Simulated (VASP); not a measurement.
# GaN (I-4m2) in VASP: notebook

GaN is run at these levels: r2SCAN; tasks: single point.

All numbers are computed with VASP 6.6.1; they aren't measurements. Logs are shortened: lines on timing, memory, paths and dates and some standing lists are left out, and cuts for length are marked.

### Step 1. The cell of the first run

The structure is tetragonal, space group I-4m2 (No. 119). Conventional cell: a = 2.920 Å, b = 2.920 Å, c = 5.368 Å, α = 90.00°, β = 90.00°, γ = 90.00°. Ga (site symmetry -4m2) has 4 N at 1.98 Å within 2.6 Å. Within 2.6 Å of N (site symmetry -4m2) lie 4 Ga at 1.98 Å.

### Step 2. Single point, r2SCAN

The input, POSCAR:

```
GaN
1.0
    0.0000000000      2.0647932037      2.6842311648
    2.0647932037      0.0000000000      2.6842311648
    2.0647932037      2.0647932037      0.0000000000
Ga N
1 1
Direct
    0.0000000000      0.0000000000      0.0000000000
    0.7500000000      0.7500000000      0.7500000000
```

The input, INCAR.step1:

```
SYSTEM = GaN
ALGO     = Normal         ! electronic algorithm
EDIFF    = 1E-4           ! SCF threshold, eV
ENCUT    = 520            ! plane-wave cutoff, eV
GGA      = PE             ! functional
ISMEAR   = 0              ! smearing method
LASPH    = .TRUE.         ! aspherical terms in the spheres
LCHARG   = .FALSE.        ! write CHGCAR
LREAL    = .FALSE.        ! projectors in reciprocal space
LWAVE    = .TRUE.         ! write WAVECAR
NBANDS   = 16             ! bands
NELM     = 80             ! most SCF steps
PREC     = Accurate       ! precision mode
SIGMA    = 0.05           ! smearing width, eV
```

The input, INCAR.step2:

```
SYSTEM = GaN
ALGO     = Normal         ! electronic algorithm
EDIFF    = 1E-6           ! SCF threshold, eV
ENCUT    = 520            ! plane-wave cutoff, eV
ISIF     = 2              ! what is computed and relaxed
ISMEAR   = 0              ! smearing method
ISTART   = 1            
LASPH    = .TRUE.         ! aspherical terms in the spheres
LCHARG   = .FALSE.        ! write CHGCAR
LMIXTAU  = .TRUE.       
LREAL    = .FALSE.        ! projectors in reciprocal space
LWAVE    = .FALSE.        ! write WAVECAR
METAGGA  = R2SCAN         ! meta-GGA
NBANDS   = 16             ! bands
NELM     = 80             ! most SCF steps
PREC     = Accurate       ! precision mode
SIGMA    = 0.05           ! smearing width, eV
```

The input, KPOINTS:

```
k-points
0
G
  12 12 12
  0 0 0
```

Potentials or basis: VASP PAW PBE potentials, release 64 (Ga_d, N).

Command:

```bash
$ cat potpaw_PBE.64/Ga_d/POTCAR potpaw_PBE.64/N/POTCAR > POTCAR
$ cp INCAR.step1 INCAR
$ mpirun -np 1 vasp_std > vasp.out
$ cp INCAR.step2 INCAR
$ mpirun -np 1 vasp_std > vasp.out
```

OUTCAR:

```text
SYSTEM = GaN
   EDIFF = 1E-6
   ENCUT = 520
   ISIF = 2
   ISMEAR = 0
   ISTART = 1
   LASPH = .TRUE.
   LREAL = .FALSE.
   METAGGA = R2SCAN
   NELM = 80
   PREC = Accurate

 ion  position               nearest neighbor table
   1  0.000  0.000  0.000-   2 1.98   2 1.98   2 1.98   2 1.98
   2  0.750  0.750  0.750-   1 1.98   1 1.98   1 1.98   1 1.98

  LATTYP: Found a body centered tetragonal cell.
 ALAT       =     2.9200585522
 C/A-ratio  =     1.8384776311

  Lattice vectors:

 A1 = (  -2.0647932037,   0.0000000000,   2.6842311648)
 A2 = (   2.0647932037,   0.0000000000,   2.6842311648)
 A3 = (   0.0000000000,   2.0647932037,  -2.6842311648)

Analysis of symmetry for initial positions (statically):
=====================================================================
 Subroutine PRICEL returns:
 Original cell was already a primitive cell.

 Routine SETGRP: Setting up the symmetry group for a
 body centered tetragonal supercell.

 Subroutine GETGRP returns: Found  8 space group operations
 (whereof  8 operations were pure point group operations)
 out of a pool of 16 trial point group operations.

The static configuration has the point symmetry D_2d.

Analysis of symmetry for dynamics (positions and initial velocities):
=====================================================================
 Subroutine PRICEL returns:
 Original cell was already a primitive cell.

 Routine SETGRP: Setting up the symmetry group for a
 body centered tetragonal supercell.

 Subroutine GETGRP returns: Found  8 space group operations
 (whereof  8 operations were pure point group operations)
 out of a pool of 16 trial point group operations.

The dynamic configuration has the point symmetry D_2d.

 Subroutine INISYM returns: Found  8 space group operations
 (whereof  8 operations are pure point group operations),
 and found     1 'primitive' translations

----------------------------------------------------------------------------------------

                                     Primitive cell

  volume of cell :      22.8877

  direct lattice vectors                    reciprocal lattice vectors
     0.000000000  2.064793204  2.684231165    -0.242155001  0.242155001  0.186273078
     2.064793204  0.000000000  2.684231165     0.242155001 -0.242155001  0.186273078
     2.064793204  2.064793204  0.000000000     0.242155001  0.242155001 -0.186273078

  length of vectors
     3.386512649  3.386512649  2.920058552     0.389840670  0.389840670  0.389840670

  position of ions in fractional coordinates (direct lattice)
     0.000000000  0.000000000  0.000000000
     0.750000000  0.750000000  0.750000000

  ion indices of the primitive-cell ions
   primitive index   ion index
                 1           1
                 2           2

----------------------------------------------------------------------------------------

 KPOINTS: k-points

Automatic generation of k-mesh.
 Grid dimensions read from file:
 generate k-points for:   12   12   12

 Generating k-lattice:

  Cartesian coordinates                     Fractional coordinates (reciprocal lattice)
    -0.020179583  0.020179583  0.015522756     0.083333333  0.000000000  0.000000000
     0.020179583 -0.020179583  0.015522756     0.000000000  0.083333333  0.000000000
     0.020179583  0.020179583 -0.015522756     0.000000000  0.000000000  0.083333333

  Length of vectors
     0.032486723  0.032486723  0.032486723

  Shift w.r.t. Gamma in fractional coordinates (k-lattice)
     0.000000000  0.000000000  0.000000000

 Subroutine IBZKPT returns following result:
 ===========================================

 Found    163 irreducible k-points:

 Following reciprocal coordinates:
            Coordinates               Weight
  0.000000  0.000000  0.000000      1.000000
  0.083333 -0.000000  0.000000      8.000000
  0.166667  0.000000  0.000000      8.000000
  0.250000  0.000000  0.000000      8.000000
  0.333333 -0.000000  0.000000      8.000000
  0.416667  0.000000  0.000000      8.000000
[... 16 lines left out ...]
  0.500000  0.166667  0.000000      8.000000
 -0.416667  0.166667  0.000000      8.000000
 [... further k-points ...]
   k-points           NKPTS =    163   k-points in BZ     NKDIM =    163   number of bands    NBANDS=     16
   number of dos      NEDOS =    301   number of ions     NIONS =      2
   total plane-waves  NPLWV =  18816
   dimension x,y,z NGX =    28 NGY =   28 NGZ =   24
   dimension x,y,z NGXF=    56 NGYF=   56 NGZF=   48
   ions per type =               1   1
   NGX,Y,Z   is equivalent  to a cutoff of  13.75, 13.75, 13.66 a.u.
   NGXF,Y,Z  is equivalent  to a cutoff of  27.49, 27.49, 27.33 a.u.
 SYSTEM =  GaN
   PREC   = accura    normal or accurate (medium, high low for compatibility)
   ISTART =      1    job   : 0-new  1-cont  2-samecut
   ICHARG =      0    charge: 1-file 2-atom 10-const
   ISPIN  =      1    spin polarized calculation?
   LNONCOLLINEAR =      F non collinear calculations
   LSORBIT =      F    spin-orbit coupling
   LASPH  =      T    aspherical Exc in radial PAW
   ENCUT  =  520.0 eV  38.22 Ry    6.18 a.u.   6.30  6.30  5.43*2*pi/ulx,y,z
   NELM   =     80;   NELMIN=  2; NELMDL=  0     # of ELM steps
   EDIFF  = 0.1E-05   stopping-criterion for ELM
   LREAL  =      F    real-space projection
   EDIFFG = 0.1E-04   stopping-criterion for IOM
   NSW    =      0    number of steps for IOM
   IBRION =     -1    ionic relax: 0-MD 1-quasi-New 2-CG
   NFREE  =      0    steps in history (QN), initial steepest desc. (CG)
   ISIF   =      2    stress and relaxation
   ISYM   =      2    0-nonsym 1-usesym 2-fastsym
   POTIM  = 0.5000    time-step for ionic-motion
   TEBEG  =    0.0;   TEEND  =   0.0 temperature during run
   PSTRESS=    0.0 pullay stress
   NELECT =      18.0000    total number of electrons
   NUPDOWN=      -1.0000    fix difference up-down
   EMIN   =  10.00;   EMAX   =-10.00  energy-range for DOS
   EFERMI =   0.00;   METHOD = LEGACY
   ISMEAR =     0;   SIGMA  =   0.05  broadening in eV -4-tet -1-fermi 0-gaus
   EFERMI_NEDOS =   21; number of points for ismear=-14 and -15
   IALGO  =     38    algorithm
   IMIX   =      4    mixing-type and parameters
     AMIX     =   0.40;   BMIX     =  1.00
     AMIX_MAG =   1.60;   BMIX_MAG =  1.00
  volume/ion in A,a.u.               =      11.44        77.23
  Fermi-wavevector in a.u.,A,eV,Ry     =   1.511117  2.855596 31.068543  2.283473
  Thomas-Fermi vector in A             =   2.621216
   LORBIT       =      0    0 simple, 1 ext, 2 COOP (PROOUT), +10 PAW based schemes
   METAGGA = R2SCAN    functional components
   LHFCALC =     F    Hartree Fock is set to
   AEXX    =    0.0000 exact exchange contribution
   IVDW    =     0    specifies the selected vdW correction
   LEPSILON=     F    determine dielectric tensor
   LRPA    =     F    only Hartree local field effects (RPA)
 non-spin polarized calculation
 Gauss-broadening in eV      SIGMA  =   0.05
  energy-cutoff  :      520.00
  volume of cell :       22.89
 maximum number of plane-waves:       637
 NGX is ok and might be reduce to    28

 number of electron      18.0000002 magnetization

 Free energy of the ion-electron system (eV)
  ---------------------------------------------------
  ext. energy  EPLUGINS =         0.00000000
  ---------------------------------------------------
  free energy    TOTEN  =       -21.26670910 eV

  energy without entropy =      -21.26670910  energy(sigma->0) =      -21.26670910

 E-fermi :   5.9895     XC(G=0): -12.6930

 val. band max:        5.7197850067   @ k =  -0.0833   0.0833   0.0000
 cond. band min:       6.6255740621   @ k =   0.0000   0.0000   0.0000
 fundamental gap:      0.9057890553
 Fermi energy:         5.9894669832

 k-point     1 :       0.0000    0.0000    0.0000
  band No.  band energies     occupation
      1     -11.5379      2.00000
      2      -9.2068      2.00000
      3      -8.8668      2.00000
      4      -8.8668      2.00000
      5      -8.7089      2.00000
      6      -8.6970      2.00000
[... 8 lines left out ...]
     15      21.0890      0.00000
     16      23.9284      0.00000

 k-point     2 :       0.0833   -0.0000    0.0000
  band No.  band energies     occupation
      1     -11.4549      2.00000
      2      -9.1866      2.00000
      3      -8.8605      2.00000
      4      -8.8596      2.00000
      5      -8.7141      2.00000
      6      -8.6849      2.00000
[... 8 lines left out ...]
     15      21.9092      0.00000
     16      24.7304      0.00000

 k-point     3 :       0.1667    0.0000    0.0000
  band No.  band energies     occupation
      1     -11.2324      2.00000
      2      -9.1316      2.00000
      3      -8.8416      2.00000
      4      -8.8278      2.00000
      5      -8.7268      2.00000
      6      -8.6388      2.00000
[... 8 lines left out ...]
     15      23.3739      0.00000
     16      25.7087      0.00000

 k-point     4 :       0.2500    0.0000    0.0000
  band No.  band energies     occupation
      1     -10.9500      2.00000
      2      -9.0716      2.00000
      3      -8.8243      2.00000
      4      -8.7449      2.00000
      5      -8.7366      2.00000
      6      -8.5019      2.00000
[... 8 lines left out ...]
     15      24.6771      0.00000
     16      24.7221      0.00000

 k-point     5 :       0.3333   -0.0000    0.0000
  band No.  band energies     occupation
      1     -10.7151      2.00000
      2      -9.0399      2.00000
      3      -8.8228      2.00000
      4      -8.7307      2.00000
      5      -8.6608      2.00000
      6      -8.1593      2.00000
[... 8 lines left out ...]
     15      24.4611      0.00000
     16      25.7471      0.00000

 k-point     6 :       0.4167    0.0000    0.0000
  band No.  band energies     occupation
      1     -10.5841      2.00000
      2      -9.0282      2.00000
      3      -8.8310      2.00000
      4      -8.7168      2.00000
      5      -8.6082      2.00000
      6      -7.7016      2.00000
[... 8 lines left out ...]
     15      25.0783      0.00000
     16      26.6425      0.00000
[... 267 lines left out ...]
 k-point    21 :       0.3333    0.1667    0.0000
  band No.  band energies     occupation
      1     -10.8386      2.00000
      2      -8.9714      2.00000
      3      -8.7811      2.00000
      4      -8.7102      2.00000
      5      -8.7083      2.00000
      6      -8.5205      2.00000
[... 8 lines left out ...]
     15      26.2984      0.00000
     16      27.5676      0.00000

 k-point    22 :       0.4167    0.1667    0.0000
  band No.  band energies     occupation
      1     -10.6532      2.00000
      2      -8.9772      2.00000
      3      -8.7845      2.00000
      4      -8.7043      2.00000
      5      -8.6680      2.00000
      6      -8.0887      2.00000
[... 8 lines left out ...]
     15      25.6490      0.00000
     16      27.2298      0.00000

 k-point    23 :       0.5000    0.1667    0.0000
  band No.  band energies     occupation
      1     -10.5455      2.00000
      2      -8.9908      2.00000
      3      -8.7995      2.00000
      4      -8.7013      2.00000
      5      -8.6345      2.00000
      6      -7.5995      2.00000
[... 8 lines left out ...]
     15      25.6225      0.00000
     16      26.9547      0.00000

 k-point    24 :      -0.4167    0.1667    0.0000
  band No.  band energies     occupation
      1     -10.5066      2.00000
      2      -9.0022      2.00000
      3      -8.8128      2.00000
      4      -8.7090      2.00000
      5      -8.6254      2.00000
      6      -7.3450      2.00000
[... 8 lines left out ...]
     15      25.4761      0.00000
     16      25.9001      0.00000

 [... further k-points ...]

------------------------ aborting loop because EDIFF is reached ----------------------------------------

  FORCE on cell =-STRESS in cart. coord.  units (eV):
  Direction    XX          YY          ZZ          XY          YZ          ZX
  --------------------------------------------------------------------------------------
  -------------------------------------------------------------------------------------
  Total        2.2908057      2.2908057     -6.1391096      0.0000000      0.0000000     -0.0000000
  in kB      160.3599116    160.3599116   -429.7470807      0.0000000      0.0000000     -0.0000000
  external PRESSURE =     -36.3424192 kB  Pullay stress =       0.0000000 kB

 VOLUME and BASIS-vectors are now :
 -----------------------------------------------------------------------------
  energy-cutoff  :      520.00
  volume of cell :       22.89
      direct lattice vectors                 reciprocal lattice vectors
     0.000000000  2.064793204  2.684231165    -0.242155001  0.242155001  0.186273078
     2.064793204  0.000000000  2.684231165     0.242155001 -0.242155001  0.186273078
     2.064793204  2.064793204  0.000000000     0.242155001  0.242155001 -0.186273078

 POSITION                                       TOTAL-FORCE (eV/Angst)
 -----------------------------------------------------------------------------------
      0.00000      0.00000      0.00000        -0.000000      0.000000      0.000000
      3.09719      3.09719      4.02635         0.000000     -0.000000     -0.000000
 -----------------------------------------------------------------------------------
    total drift:                                0.000132      0.000132     -0.000096

  FREE ENERGIE OF THE ION-ELECTRON SYSTEM (eV)
  ---------------------------------------------------
  free  energy   TOTEN  =       -21.2667091023 eV

  energy  without entropy=      -21.2667091023  energy(sigma->0) =      -21.26670910
```

Run time: 4.7 min. Hardware: 1 thread of AMD EPYC 7R32 (Zen 2), shared host; peak memory 0.17 GiB.

Results:

```yaml
Free_energy: -21.2667 eV
Pressure: -3.6 GPa
Band_gap_on_the_k_mesh: 0.91 eV (least direct gap 0.92 eV)
```

Stress tensor (GPa, compression positive):
```
 16.04   0.00   0.00
  0.00  16.04   0.00
  0.00   0.00 -42.97
```

Caveat: the stress differs along the axes, from -43 to 16 GPa; the PAW data sets were made with another functional, which shifts forces and pressure a little. A k mesh can miss the band edges.

### Step 3. Single point, r2SCAN

The input, POSCAR:

```
GaN
1.0
    0.0000000000      2.3170126437      2.1316516322
    2.3170126437      0.0000000000      2.1316516322
    2.3170126437      2.3170126437      0.0000000000
Ga N
1 1
Direct
    0.0000000000      0.0000000000      0.0000000000
    0.7500000000      0.7500000000      0.7500000000
```

The input, INCAR.step1:

```
SYSTEM = GaN
PREC = Accurate ; ENCUT = 520
ISMEAR = 0 ; SIGMA = 0.05
LREAL = .FALSE. ; LASPH = .TRUE.
NELM = 60 ; NBANDS = 16
GGA = PE ; ALGO = Normal
EDIFF = 1E-4 ; LWAVE = .TRUE.
LCHARG = .FALSE.
```

The input, INCAR.step2:

```
SYSTEM = GaN
PREC = Accurate ; ENCUT = 520
EDIFF = 1E-7 ; ISMEAR = 0
SIGMA = 0.05 ; LREAL = .FALSE.
LASPH = .TRUE. ; NELM = 60
ALGO = Normal ; ISIF = 2
LWAVE = .FALSE. ; LCHARG = .TRUE.
METAGGA = R2SCAN ; LMIXTAU = .TRUE.
LELF = .TRUE. ; LVHAR = .TRUE.
NBANDS = 16 ; ISTART = 1
```

The input, KPOINTS:

```
Automatic mesh
0
G
  12 12 12
  0 0 0
```

Potentials or basis: VASP PAW PBE potentials, release 64 (Ga_d, N).

Command:

```bash
$ cat potpaw_PBE.64/Ga_d/POTCAR potpaw_PBE.64/N/POTCAR > POTCAR
$ cp INCAR.step1 INCAR
$ mpirun -np 1 vasp_std > vasp.out
$ cp INCAR.step2 INCAR
$ mpirun -np 1 vasp_std > vasp.out
```

It took 4 min on 1 thread of AMD EPYC 7R32 (Zen 2), shared host; peak memory 0.16 GiB.

It converged, with:

| Quantity | Value |
| --- | --- |
| Free energy | -21.8594 eV |
| Pressure | -0.6 GPa |
| Band gap on the k mesh | 1.88 eV |

Stress tensor (GPa, compression positive):
```
-3.53  0.00  0.00
 0.00 -3.53  0.00
 0.00  0.00  5.32
```

Levels at points of the mesh, in eV from the valence-band top:
```
           k point  band 5  band 6  band 7  band 8  band 9  band 10  band 11  band 12  band 13  band 14
(0.00, 0.00, 0.00)  -13.72  -13.72   -0.33   -0.33    0.00     1.88    10.66    10.92    10.92    18.37
(0.50, 0.00, 0.00)  -13.65  -12.59   -7.35   -1.51   -0.92     4.78     9.26    10.17    11.63    16.15
(0.50, 0.50, 0.00)  -13.61  -11.92   -5.81   -3.41   -3.41     3.26     6.07    13.18    14.41    14.41
(0.50, 0.00, 0.50)  -13.66  -12.35   -6.72   -2.78   -2.72     3.76     7.50    11.92    13.87    15.82
```

Caveat: the stress differs along the axes, from -4 to 5 GPa; the PAW data sets were made with another functional, which shifts forces and pressure a little.
